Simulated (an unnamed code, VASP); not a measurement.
## Two plane-wave programs on PbS

```xyz
2
Lattice="2.1005 1.2127 3.4302 -2.1005 1.2127 3.4302 0.0000 -2.4255 3.4302" Properties=species:S:1:pos:R:3 pbc="T T T"
Pb    0.0000    0.0000   10.0657
S     0.0000    0.0000    4.9133
```

Alike in both runs: task single point; functional PBE; k mesh 8 × 8 × 8; occupations fermi-dirac, width 0.02 eV; no spin polarisation.

|  | VASP | unnamed code |
| --- | --- | --- |
| version | VASP 6.6.1 | unnamed code |
| potentials or method | VASP PAW PBE potentials, release 64 (Pb_d, S) | plane waves, PAW |
| plane-wave cutoff (eV) | 520 | 420 |
| valence electrons in the cell | 20 | 20 |

The unnamed code gave:

```
pressure (GPa) : 1.9
```

Question: Estimate VASP's values.

Answer: Pressure (GPa): 1.8.

Spin-orbit coupling is off throughout.

Cost of the runs:

|  | VASP | unnamed code |
| --- | --- | --- |
| wall time | not given | 2.7 s |
| run on | 1 core | 2 threads |
| processor | Intel Xeon Platinum 8259CL (Skylake/Cascade Lake) | AMD EPYC 7R43 (Zen 3) |
| launch command | `mpirun -np 1 vasp_std > vasp.out` | `dft run input.yaml --threads 2 --pin off --max-ram 2211MiB --backend cpu --events-out ev --progress --plain --runs-dir out` |

Each time is that of a single run on a host shared with other jobs, which can slow it. A time includes anything else that the run computed. The unnamed code was a development build. These times show the scale of the cost.
